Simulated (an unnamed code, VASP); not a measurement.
## Two plane-wave programs on Al4O

```
Al O
1.0
     5.13882    0.00000    0.00000
     0.00000    2.90867    0.00000
    -2.39500    0.00000    9.90833
Al O
8 2
Direct
  0.63670 0.25000 0.10755
  0.14526 0.75000 0.11457
  0.85474 0.25000 0.88543
  0.36330 0.75000 0.89245
  0.67017 0.75000 0.61882
  0.13046 0.25000 0.66897
  0.86954 0.75000 0.33103
  0.32983 0.25000 0.38118
  0.58284 0.75000 0.41660
  0.41716 0.25000 0.58340
```

Change from the starting cell: the structure that the rattled cell fell into.

Alike in both runs: task single point; functional PBE; k mesh 4 × 6 × 2; occupations gaussian, width 0.1 eV; no spin polarisation.

|  | VASP | unnamed code |
| --- | --- | --- |
| version | VASP 6.6.1 | unnamed code |
| potentials or method | VASP PAW PBE potentials, release 64 (Al, O), cutoff 520 eV | scalar-relativistic, plane waves, PAW |
| valence electrons in the cell | 36 | 36 |

```csv
,VASP,unnamed code,unnamed code less VASP
gap on the k mesh at the Fermi level (eV),none,none,-
pressure (GPa),-0.1,0.0,+0.07
"traceless stress, the component that is largest in VASP (GPa)",1.39,1.40,+0.011
rms of the force components (eV/Å),0.078,0.077,-0.0002
```

Atom by atom the forces differ by 0.003 eV/Å (rms over components). A gap of «none» marks a metal or a gap that the smearing closes.

The k mesh is coarse, so the values compare programs but aren't converged.

How long it took:

- unnamed code: 1.6 s of wall time on 1 thread of an AMD EPYC 9R45 (Zen 5), started by `dft run input.yaml --threads 1 --pin off --max-ram 2560MiB --backend cpu --events-out ev --progress --plain --runs-dir out`.

Each run was timed once on a host shared with other jobs, which can slow it. A run may also have computed things that aren't shown. The unnamed code was a development build.
